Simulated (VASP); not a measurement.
# SiC (P6_3mc) in VASP: notebook, part 2 of 2

VASP 6.6.1. Earlier steps stand in the parts before.

### Step 3. Single point, r2SCAN

Input file POSCAR:

```
SiC
1.0
    3.0784702856      0.0000000000      0.0000000000
   -1.5392351428      2.6660334721      0.0000000000
    0.0000000000      0.0000000000     15.1069148535
Si C
6 6
Direct
    0.3333333333      0.6666666667      0.8329860531
    0.6666666667      0.3333333333      0.3329860531
    0.6666666667      0.3333333333      0.6665012664
    0.3333333333      0.6666666667      0.1665012664
    0.0000000000      0.0000000000      0.4997218511
    0.0000000000      0.0000000000      0.9997218511
    0.0000000000      0.0000000000      0.8743670465
    0.0000000000      0.0000000000      0.3743670465
    0.3333333333      0.6666666667      0.7079969692
    0.6666666667      0.3333333333      0.2079969692
    0.6666666667      0.3333333333      0.5415278137
    0.3333333333      0.6666666667      0.0415278137
```

Input file INCAR.step1:

```
PREC = Accurate
ENCUT = 660
ISMEAR = 0
SIGMA = 0.02
LREAL = False
LASPH = True
NELM = 120
NBANDS = 36
GGA = PE
ALGO = Normal
EDIFF = 1E-5
LWAVE = True
LCHARG = False
GGA_COMPAT = False
```

Input file INCAR.step2:

```
PREC = Accurate
ENCUT = 660
EDIFF = 1E-6
ISMEAR = 0
SIGMA = 0.02
LREAL = False
LASPH = True
NELM = 120
ALGO = Normal
ISIF = 2
LWAVE = False
LCHARG = False
METAGGA = R2SCAN
LMIXTAU = True
NBANDS = 36
ISTART = 1
GGA_COMPAT = False
```

Input file KPOINTS:

```
regular mesh
0
Gamma
  12 12 2
```

Potentials or basis: VASP PAW PBE potentials, release 64 (Si, C).

Run with:

```sh
$ cat potpaw_PBE.64/Si/POTCAR potpaw_PBE.64/C/POTCAR > POTCAR
$ cp INCAR.step1 INCAR
$ mpirun -np 1 vasp_std > vasp.out
$ cp INCAR.step2 INCAR
$ mpirun -np 1 vasp_std > vasp.out
```

OUTCAR:

```text
PREC = Accurate
   ENCUT = 660
   EDIFF = 1E-6
   ISMEAR = 0
   LREAL = False
   LASPH = True
   NELM = 120
   ISIF = 2
   METAGGA = R2SCAN
   ISTART = 1

 ion  position               nearest neighbor table
   1  0.333  0.667  0.833-   7 1.88   7 1.88   7 1.88   9 1.89   3 3.08   3 3.08   3 3.08   6 3.08
                             6 3.08   6 3.08
   2  0.667  0.333  0.333-   8 1.88   8 1.88   8 1.88  10 1.89   4 3.08   4 3.08   4 3.08   5 3.08
                             5 3.08   5 3.08
   3  0.667  0.333  0.667-   9 1.88   9 1.88   9 1.88  11 1.89   1 3.08   1 3.08   1 3.08   5 3.08
                             5 3.08   5 3.08
   4  0.333  0.667  0.167-  10 1.88  10 1.88  10 1.88  12 1.89   2 3.08   2 3.08   2 3.08   6 3.08
                             6 3.08   6 3.08
   5  0.000  0.000  0.500-  11 1.89  11 1.89  11 1.89   8 1.89   2 3.08   2 3.08   2 3.08   3 3.08
                             3 3.08   3 3.08
   6  0.000  0.000  1.000-  12 1.89  12 1.89  12 1.89   7 1.89   1 3.08   1 3.08   1 3.08   4 3.08
                             4 3.08   4 3.08
   7  0.000  0.000  0.874-   1 1.88   1 1.88   1 1.88   6 1.89
   8  0.000  0.000  0.374-   2 1.88   2 1.88   2 1.88   5 1.89
   9  0.333  0.667  0.708-   3 1.88   3 1.88   3 1.88   1 1.89
  10  0.667  0.333  0.208-   4 1.88   4 1.88   4 1.88   2 1.89
  11  0.667  0.333  0.542-   5 1.89   5 1.89   5 1.89   3 1.89
  12  0.333  0.667  0.042-   6 1.89   6 1.89   6 1.89   4 1.89

  LATTYP: Found a hexagonal cell.
 ALAT       =     3.0784702856
 C/A-ratio  =     4.9072797370

  Lattice vectors:

 A1 = (   3.0784702856,   0.0000000000,   0.0000000000)
 A2 = (  -1.5392351428,   2.6660334721,   0.0000000000)
 A3 = (   0.0000000000,   0.0000000000,  15.1069148535)

Analysis of symmetry for initial positions (statically):
=====================================================================
 Subroutine PRICEL returns:
 Original cell was already a primitive cell.

 Routine SETGRP: Setting up the symmetry group for a
 hexagonal supercell.

 Subroutine GETGRP returns: Found 12 space group operations
 (whereof  6 operations were pure point group operations)
 out of a pool of 24 trial point group operations.

The static configuration has the point symmetry C_3v.
 The point group associated with its full space group is C_6v.

Analysis of symmetry for dynamics (positions and initial velocities):
=====================================================================
 Subroutine PRICEL returns:
 Original cell was already a primitive cell.

 Routine SETGRP: Setting up the symmetry group for a
 hexagonal supercell.

 Subroutine GETGRP returns: Found 12 space group operations
 (whereof  6 operations were pure point group operations)
 out of a pool of 24 trial point group operations.

The dynamic configuration has the point symmetry C_3v.
 The point group associated with its full space group is C_6v.

 Subroutine INISYM returns: Found 12 space group operations
 (whereof  6 operations are pure point group operations),
 and found     1 'primitive' translations

----------------------------------------------------------------------------------------

                                     Primitive cell

  volume of cell :     123.9871
[... 93 lines left out ...]
   total plane-waves  NPLWV = 100352
   dimension x,y,z NGX =    28 NGY =   28 NGZ =  128
   dimension x,y,z NGXF=    56 NGYF=   56 NGZF=  256
   ions per type =               6   6
   NGX,Y,Z   is equivalent  to a cutoff of  15.12, 15.12, 14.09 a.u.
   NGXF,Y,Z  is equivalent  to a cutoff of  30.24, 30.24, 28.17 a.u.
 SYSTEM =  unknown system
   PREC   = accura    normal or accurate (medium, high low for compatibility)
   ISTART =      1    job   : 0-new  1-cont  2-samecut
   ICHARG =      0    charge: 1-file 2-atom 10-const
   ISPIN  =      1    spin polarized calculation?
   LNONCOLLINEAR =      F non collinear calculations
   LSORBIT =      F    spin-orbit coupling
   LASPH  =      T    aspherical Exc in radial PAW
   ENCUT  =  660.0 eV  48.51 Ry    6.96 a.u.   6.45  6.45 31.64*2*pi/ulx,y,z
   NELM   =    120;   NELMIN=  2; NELMDL=  0     # of ELM steps
   EDIFF  = 0.1E-05   stopping-criterion for ELM
   LREAL  =      F    real-space projection
   EDIFFG = 0.1E-04   stopping-criterion for IOM
   NSW    =      0    number of steps for IOM
   IBRION =     -1    ionic relax: 0-MD 1-quasi-New 2-CG
   NFREE  =      0    steps in history (QN), initial steepest desc. (CG)
   ISIF   =      2    stress and relaxation
   ISYM   =      2    0-nonsym 1-usesym 2-fastsym
   POTIM  = 0.5000    time-step for ionic-motion
   TEBEG  =    0.0;   TEEND  =   0.0 temperature during run
   PSTRESS=    0.0 pullay stress
   NELECT =      48.0000    total number of electrons
   NUPDOWN=      -1.0000    fix difference up-down
   EMIN   =  10.00;   EMAX   =-10.00  energy-range for DOS
   EFERMI =   0.00;   METHOD = LEGACY
   ISMEAR =     0;   SIGMA  =   0.02  broadening in eV -4-tet -1-fermi 0-gaus
   EFERMI_NEDOS =   21; number of points for ismear=-14 and -15
   IALGO  =     38    algorithm
   IMIX   =      4    mixing-type and parameters
     AMIX     =   0.40;   BMIX     =  1.00
     AMIX_MAG =   1.60;   BMIX_MAG =  1.00
  volume/ion in A,a.u.               =      10.33        69.73
  Fermi-wavevector in a.u.,A,eV,Ry     =   1.193154  2.254734 19.369474  1.423616
  Thomas-Fermi vector in A             =   2.329175
   LORBIT       =      0    0 simple, 1 ext, 2 COOP (PROOUT), +10 PAW based schemes
   METAGGA = R2SCAN    functional components
   LHFCALC =     F    Hartree Fock is set to
   AEXX    =    0.0000 exact exchange contribution
   IVDW    =     0    specifies the selected vdW correction
   LEPSILON=     F    determine dielectric tensor
   LRPA    =     F    only Hartree local field effects (RPA)
 non-spin polarized calculation
 Gauss-broadening in eV      SIGMA  =   0.02
  energy-cutoff  :      660.00
  volume of cell :      123.99
 maximum number of plane-waves:      4827
 NGX is ok and might be reduce to    28

 number of electron      48.0000000 magnetization

 Free energy of the ion-electron system (eV)
  ---------------------------------------------------
  ext. energy  EPLUGINS =         0.00000000
  ---------------------------------------------------
  free energy    TOTEN  =      -115.99170346 eV

  energy without entropy =     -115.99170346  energy(sigma->0) =     -115.99170346

 E-fermi :   8.1495     XC(G=0): -11.9379

 val. band max:        8.0434679300   @ k =   0.0000   0.0000   0.0000
 cond. band min:      10.4436168942   @ k =   0.5000   0.0000   0.0000
 fundamental gap:      2.4001489642
 Fermi energy:         8.1494847003

 k-point     1 :       0.0000    0.0000    0.0000
  band No.  band energies     occupation
      1      -8.2007      2.00000
      2      -7.6600      2.00000
      3      -7.6235      2.00000
      4      -6.0856      2.00000
      5      -6.0546      2.00000
      6      -4.5709      2.00000
[... 925 lines left out ...]
     35      16.5246      0.00000
     36      16.5246      0.00000

 [... further k-points ...]

------------------------ aborting loop because EDIFF is reached ----------------------------------------

  FORCE on cell =-STRESS in cart. coord.  units (eV):
  Direction    XX          YY          ZZ          XY          YZ          ZX
  --------------------------------------------------------------------------------------
  -------------------------------------------------------------------------------------
  Total       -0.3147684     -0.3147684     -0.3143977      0.0000000      0.0000000      0.0000000
  in kB       -4.0674788     -4.0674788     -4.0626896      0.0000000      0.0000000      0.0000000
  external PRESSURE =      -4.0658824 kB  Pullay stress =       0.0000000 kB

 VOLUME and BASIS-vectors are now :
 -----------------------------------------------------------------------------
  energy-cutoff  :      660.00
  volume of cell :      123.99
      direct lattice vectors                 reciprocal lattice vectors
     3.078470286  0.000000000  0.000000000     0.324836658  0.187544532  0.000000000
    -1.539235143  2.666033472  0.000000000     0.000000000  0.375089064  0.000000000
     0.000000000  0.000000000 15.106914853     0.000000000  0.000000000  0.066194852

 POSITION                                       TOTAL-FORCE (eV/Angst)
 -----------------------------------------------------------------------------------
     -0.00000      1.77736     12.58385        -0.000000      0.000000     -0.001019
      1.53924      0.88868      5.03039        -0.000000     -0.000000     -0.001019
      1.53924      0.88868     10.06878         0.000000      0.000000     -0.000471
     -0.00000      1.77736      2.51532        -0.000000     -0.000000     -0.000471
      0.00000      0.00000      7.54926         0.000000     -0.000000      0.000854
      0.00000      0.00000     15.10271         0.000000      0.000000      0.000854
      0.00000      0.00000     13.20899         0.000000     -0.000000     -0.000076
      0.00000      0.00000      5.65553        -0.000000      0.000000     -0.000076
     -0.00000      1.77736     10.69565        -0.000000      0.000000      0.000091
      1.53924      0.88868      3.14219         0.000000     -0.000000      0.000091
      1.53924      0.88868      8.18081         0.000000      0.000000      0.000621
     -0.00000      1.77736      0.62736        -0.000000      0.000000      0.000621
 -----------------------------------------------------------------------------------
    total drift:                                0.000000      0.000000      0.000028

  FREE ENERGIE OF THE ION-ELECTRON SYSTEM (eV)
  ---------------------------------------------------
  free  energy   TOTEN  =      -115.9917034632 eV

  energy  without entropy=     -115.9917034632  energy(sigma->0) =     -115.99170346
```

Run time: 27 min. Hardware: 1 thread of Oxide Virtual Turin-like, shared host; peak memory 0.41 GiB.

What came out:

```
Free energy            : -115.9917 eV
Pressure               : -0.4 GPa
Band gap on the k mesh : 2.40 eV (least direct gap 3.56 eV)
```

Caveat: the PAW data sets were made with another functional, which shifts forces and pressure a little.
